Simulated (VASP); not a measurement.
Li: relaxation of cell and atoms with LDA

The system is Li.

```xyz
2
Lattice="1.7245 -0.9956 3.0466 0.0000 1.9913 3.0466 -1.7245 -0.9956 3.0466" Properties=species:S:1:pos:R:3 pbc="T T T"
Li    0.0000    0.0000    2.1204
Li    0.0000    0.0000   -2.1204
```

| Property | Result |
| --- | --- |
| Program | VASP 6.6.1 |
| Task | relaxation of cell and atoms |
| Functional | LDA |
| Potentials or basis | VASP PAW LDA potentials, release 64 (Li_sv) |
| Cutoff | 600 eV |
| k mesh | 13 × 13 × 13 |
| Occupations | fermi-dirac, width 0.08 eV |
| Spin | no spin polarisation |
| Target pressure | 5.6 GPa |
| Dipole correction | no |
| Further INCAR settings | ALGO = Normal; EDIFF = 1e-06; IBRION = 2; EDIFFG = -0.005; NSW = 60; ISIF = 3 |

The relaxed volume is 14.16 Å³/atom and the relaxed cell is a = 4.216 Å, b = 4.216 Å, c = 4.216 Å, α = 40.36°, β = 40.36°, γ = 40.36°. The space group after relaxing (to 0.1 Å) is R-3m (No. 166) and the energy change on relaxing (the run minimises the enthalpy) is -86.9 meV/atom. The ionic steps are 40. The pressure after relaxing is 5.6 GPa and the largest force after relaxing is 0.003 eV/Å. The band gap on the k mesh is zero (bands 3 and 4 overlap by 3.19 eV).

Forces in eV/Å, atoms in the order of the input:
```
Li   0.000  0.000  0.003
Li   0.000  0.000 -0.003
```

Step by step:
| step | energy change (eV) | largest force (eV/Å) | pressure (GPa) | volume (Å³) |
| --- | --- | --- | --- | --- |
| 1 | 0.0000 | 0.7132 | 3.47 | 31.39 |
| 2 | -0.0243 | 0.5676 | 4.11 | 30.45 |
| 3 | -0.0028 | 0.1036 | 6.79 | 27.73 |
| 4 | -0.0283 | 0.0546 | 6.11 | 28.32 |
| 5 | -0.0483 | 0.0111 | 5.54 | 28.86 |
| 6 | -0.0491 | 0.0093 | 5.51 | 28.88 |
| 7 | -0.0483 | 0.0035 | 5.55 | 28.85 |
| 8 | -0.0459 | 0.0173 | 5.63 | 28.76 |
| 9 | -0.0405 | 0.0615 | 5.80 | 28.58 |
| 10 | -0.0276 | 0.1668 | 6.27 | 28.19 |
| 11 | -0.0276 | 0.1677 | 6.28 | 28.19 |
| 12 | -0.0274 | 0.1707 | 6.29 | 28.18 |
| 13 | -0.0271 | 0.1768 | 6.31 | 28.17 |
| 14 | -0.0266 | 0.1890 | 6.35 | 28.15 |
| 15 | -0.0253 | 0.2144 | 6.43 | 28.09 |
| 16 | -0.0227 | 0.2686 | 6.61 | 27.98 |
| 17 | -0.0159 | 0.3884 | 7.03 | 27.72 |
| 18 | 0.0098 | 0.6602 | 8.10 | 27.09 |
| 19 | -0.0074 | 0.4996 | 7.40 | 27.48 |
| 20 | -0.0029 | 0.5494 | 7.62 | 27.36 |
| 21 | -0.0028 | 0.5617 | 7.65 | 27.35 |
| 22 | -0.0022 | 0.5993 | 7.76 | 27.30 |
| 23 | 0.0006 | 0.6746 | 7.99 | 27.20 |
| 24 | -0.0016 | 0.6755 | 7.97 | 27.22 |
| 25 | -0.0081 | 0.6785 | 7.93 | 27.25 |
| 26 | -0.0207 | 0.6832 | 7.87 | 27.33 |
| 27 | -0.0446 | 0.6891 | 7.73 | 27.45 |
| 28 | -0.0798 | 0.6798 | 7.22 | 27.59 |
| 29 | -0.0283 | 0.6090 | 5.21 | 27.53 |
| 30 | -0.0859 | 0.6631 | 6.92 | 27.61 |
| 31 | -0.1052 | 0.5827 | 6.65 | 27.76 |
| 32 | -0.1515 | 0.3491 | 5.91 | 28.19 |
| 33 | -0.1957 | 0.0889 | 4.79 | 29.06 |
| 34 | -0.1898 | 0.0273 | 5.07 | 28.82 |
| 35 | -0.1889 | 0.0391 | 5.08 | 28.80 |
| 36 | -0.1841 | 0.0288 | 5.28 | 28.64 |
| 37 | -0.1725 | 0.0049 | 5.72 | 28.29 |
| 38 | -0.1732 | 0.0003 | 5.67 | 28.31 |
| 39 | -0.1743 | 0.0074 | 5.57 | 28.34 |
| 40 | -0.1738 | 0.0034 | 5.59 | 28.32 |

Final structure:
```yaml
crystal:
  lattice:
    - [1.45417, -0.83957, 3.86675]
    - [0.00000, 1.67913, 3.86675]
    - [-1.45417, -0.83957, 3.86675]
  atoms:
    - { symbol: Li, position: [0.24995, 0.24995, 0.24995] }
    - { symbol: Li, position: [0.75005, 0.75005, 0.75005] }
```

Levels at points of the mesh, in eV from the Fermi level:
```tsv
k point	band 1	band 2	band 3	band 4	band 5	band 6	band 7
(0.00, 0.00, 0.00)	-45.19	-45.05	-3.79	1.59	6.34	13.20	13.20
```

It took 7.3 min on 1 thread of Intel(R) Xeon(R) 6975P-C (Granite Rapids), with other jobs on the host, peak memory 0.17 GiB.

Caveat: the cutoff is under 1.25 times the usual one of these potentials, so pressure, stress and relaxed cells hold a basis-set (Pulay) error; the cell is relaxed towards a set pressure, so the run minimises the enthalpy, not the energy; a cell axis changed by over 15 % at a fixed basis, so the end point is rough.
